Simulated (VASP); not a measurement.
**PaS2: single point with PBE**

PaS2:

```xyz
3
Lattice="2.0282 1.1710 6.7779 -2.0282 1.1710 6.7779 0.0000 -2.3420 6.7779" Properties=species:S:1:pos:R:3 pbc="T T T"
Pa    0.0000    0.0000    0.0000
S     0.0000    0.0000    5.3797
S     0.0000    0.0000   14.9541
```

* Program: VASP 6.6.1
* Task: single point
* Functional: PBE
* Potentials or basis: VASP PAW PBE potentials, release 64 (Pa, S)
* Cutoff: 520 eV
* k mesh: 10 × 10 × 10
* Occupations: gaussian, width 0.05 eV
* Spin: collinear spin
* Starting moments: [0.85, 0.0, 0.0] μB
* Dipole correction: no
* Further INCAR settings: ALGO = Normal; EDIFF = 1e-06; NBANDS = 24

```
Pressure                                              : 0.0 GPa
Largest force                                         : 0.013 eV/Å
Band gap on the k mesh                                : zero (filled and empty bands overlap)
Net moment                                            : 1.00 μB per cell
Site moments                                          : Pa +0.90; S -0.03 μB
Valence electrons inside the program's atomic spheres : Pa 10.58; S 3.77
```

Forces in eV/Å, atoms in the order of the input:
```
Pa   0.000  0.000  0.000
S    0.000  0.000 -0.013
S    0.000  0.000  0.013
```

Levels at points of the mesh, in eV from the Fermi level:
Spin up:
| k point | band 11 | band 12 | band 13 | band 14 | band 15 | band 16 |
| --- | --- | --- | --- | --- | --- | --- |
| (0.00, 0.00, 0.00) | -2.88 | -2.88 | -0.11 | 0.54 | 0.54 | 0.87 |
| (0.50, 0.00, 0.00) | -2.78 | -2.78 | 0.02 | 0.04 | 0.36 | 0.43 |
| (0.50, 0.50, 0.00) | -2.87 | -2.82 | -0.02 | 0.04 | 0.36 | 0.42 |
| (0.50, 0.50, 0.50) | -2.90 | -2.90 | -0.16 | 0.54 | 0.54 | 0.87 |
Spin down:
```
           k point  band 10  band 11  band 12  band 13  band 14  band 15
(0.00, 0.00, 0.00)    -2.90    -2.74    -2.74     0.65     0.85     0.85
(0.50, 0.00, 0.00)    -3.15    -2.71    -2.69     0.48     0.60     0.77
(0.50, 0.50, 0.00)    -3.11    -2.81    -2.74     0.47     0.60     0.70
(0.50, 0.50, 0.50)    -3.37    -2.76    -2.76     0.60     0.84     0.84
```

Wall time 21 min on 1 thread of Intel(R) Xeon(R) Platinum 8488C (Sapphire Rapids) (shared host), peak memory 0.81 GiB.

Caveat: spin-orbit coupling is left out, which moves the levels of the heavy elements.
